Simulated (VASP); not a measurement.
ZrIO4, 6 atoms in the cell. It takes space group R-3m (No. 166, trigonal). The conventional cell has a = 4.023 Å, b = 4.023 Å, c = 18.175 Å, α = 90.00°, β = 90.00°, γ = 120.00°. O (site symmetry 3m) has 3 Zr at 2.34 Å and 6 O at 2.40 to 2.91 Å and 1 I at 2.73 Å within 3.1 Å. Within 2.7 Å of O (site symmetry 3m) lie 1 Zr at 2.05 Å and 3 I at 2.52 Å. Within 3.3 Å of I (site symmetry -3m) lie 8 O at 2.52 to 2.73 Å. Within 2.7 Å of Zr (site symmetry -3m) lie 8 O at 2.05 to 2.34 Å. 

```yaml
Program: VASP 6.6.1
Task: relaxation of cell and atoms
Functional: PBE
Potentials_or_basis: VASP PAW PBE potentials, release 64 (O, I, Zr_sv)
Cutoff: 600 eV
k_mesh: 6 × 6 × 6
Occupations: fermi-dirac, width 0.1 eV
Spin: no spin polarisation
Target_pressure: 20 GPa
Dipole_correction: no
Further_INCAR_settings: ALGO = Normal; EDIFF = 1e-06; IBRION = 2; EDIFFG = -0.03; NSW = 80; ISIF = 3
```

Potentials or basis: VASP PAW PBE potentials, release 64 (O, I, Zr_sv).

Run with:

```bash
$ cat potpaw_PBE.64/O/POTCAR potpaw_PBE.64/I/POTCAR potpaw_PBE.64/Zr_sv/POTCAR > POTCAR
$ mpirun -np 1 vasp_std > vasp.out
```

Hardware: 1 thread of Intel Xeon 8481C, on a shared host.

Task: How long does it take, and how much memory?

Result: Run time: 19 min on 1 thread of Intel Xeon 8481C, on a shared host, peak memory 0.29 GiB. Counts: scf iterations 211, k points 32, ion steps 20.
